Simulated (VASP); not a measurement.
Write the native input for VASP 6.6.1 that does the following.

| Property | Result |
| --- | --- |
| Task | single point |
| Functional | PBE |
| Potentials or basis | VASP PAW PBE potentials, release 64 (Si, C) |
| Cutoff | 600 eV |
| k mesh | 12 × 12 × 12 |
| Occupations | gaussian, width 0.02 eV |
| Spin | no spin polarisation |
| Dipole correction | no |
| Further INCAR settings | ALGO = Normal; EDIFF = 1e-06; NBANDS = 11 |

The structure of SiC lies in POSCAR:

```
SiC
1.0
    0.0000000000      1.9682069893      1.9682069893
    1.9682069893      0.0000000000      1.9682069893
    1.9682069893      1.9682069893      0.0000000000
Si C
1 1
Direct
    0.0000000000      0.0000000000      0.0000000000
    0.2500000000      0.2500000000      0.2500000000
```

These files were run (other wordings do the same):

INCAR

```
SYSTEM = SiC
ALGO = Normal ; EDIFF = 1E-6
ENCUT = 600 ; GGA = PE
GGA_COMPAT = .FALSE. ; ISIF = 2
ISMEAR = 0 ; LASPH = .TRUE.
LCHARG = .FALSE. ; LREAL = .FALSE.
LWAVE = .FALSE. ; NBANDS = 11
NELM = 120 ; PREC = Accurate
SIGMA = 0.02
```

KPOINTS

```
k-points
0
G
  12 12 12
  0 0 0
```

Potentials or basis: VASP PAW PBE potentials, release 64 (Si, C).

The run is started by

```bash
$ cat potpaw_PBE.64/Si/POTCAR potpaw_PBE.64/C/POTCAR > POTCAR
$ mpirun -np 1 vasp_std > vasp.out
```

It gave:

| Quantity | Value |
| --- | --- |
| Pressure | 124.5 GPa |
| Band gap on the k mesh | 1.02 eV (least direct gap 4.76 eV) |

Caveat: the cell stands under pressure.

Run time: 8.9 s on 1 thread of Intel(R) Xeon(R) Processor (Emerald Rapids), with other jobs on the host, peak memory 0.14 GiB.
